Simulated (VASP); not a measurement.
# Pd: relaxation of cell and atoms with PBEsol

Pd:

```xyz
1
Lattice="0.0000 1.9500 1.9500 1.9500 0.0000 1.9500 1.9500 1.9500 0.0000" Properties=species:S:1:pos:R:3 pbc="T T T"
Pd    0.0000    0.0000    0.0000
```

```yaml
Program: VASP 6.6.1
Task: relaxation of cell and atoms
Functional: PBEsol
Potentials_or_basis: VASP PAW PBE potentials, release 64 (Pd)
Cutoff: 500 eV
k_mesh: 12 × 12 × 12
Occupations: gaussian, width 0.1 eV
Spin: no spin polarisation
Dipole_correction: no
Further_INCAR_settings: ALGO = Normal; EDIFF = 1e-07; IBRION = 2; EDIFFG = -0.003; NSW = 80; ISIF = 3
```

```json
{
 "Relaxed volume": "14.50 Å³/atom",
 "Relaxed cell": "a = 2.737 Å, b = 2.737 Å, c = 2.737 Å, α = 60.00°, β = 60.00°, γ = 60.00°",
 "Space group after relaxing (to 0.1 Å)": "Fm-3m (No. 225)",
 "Energy gained by relaxing": "4.4 meV/atom",
 "Ionic steps": "6",
 "Pressure after relaxing": "0.0 GPa",
 "Band gap on the k mesh": "zero (bands 5 and 6 overlap by 1.63 eV)"
}
```

Step by step:
| step | energy change (eV) | largest force (eV/Å) | pressure (GPa) | volume (Å³) |
| --- | --- | --- | --- | --- |
| 1 | 0.0000 | 0.0000 | -4.23 | 14.83 |
| 2 | 0.0075 | 0.0000 | 7.92 | 14.01 |
| 3 | -0.0044 | 0.0000 | -0.04 | 14.51 |
| 4 | -0.0044 | 0.0000 | 0.05 | 14.50 |
| 5 | -0.0044 | 0.0000 | -0.07 | 14.51 |
| 6 | -0.0044 | 0.0000 | 0.01 | 14.50 |

Final structure:
```
Pd
1.0
     0.00000    1.93565    1.93565
     1.93565    0.00000    1.93565
     1.93565    1.93565    0.00000
Pd
1
Cartesian
  1.9356 0.0000 1.9356
```

Levels at points of the mesh, in eV from the Fermi level:
```csv
k point,band 2,band 3,band 4,band 5,band 6,band 7,band 8,band 9
"(0.00, 0.00, 0.00)",-2.91,-2.91,-2.91,-1.23,-1.23,17.17,22.04,22.04
"(0.50, 0.00, 0.00)",-2.95,-2.95,0.00,0.00,0.92,7.43,16.53,21.21
"(0.50, 0.50, 0.00)",-5.25,-0.02,0.32,0.32,3.29,10.92,13.24,13.24
```

Run time: 36 s on 1 thread of Intel Xeon 8481C, on a shared host, peak memory 0.14 GiB.

Caveat: the PAW data sets were made with another functional, which shifts forces and pressure a little.
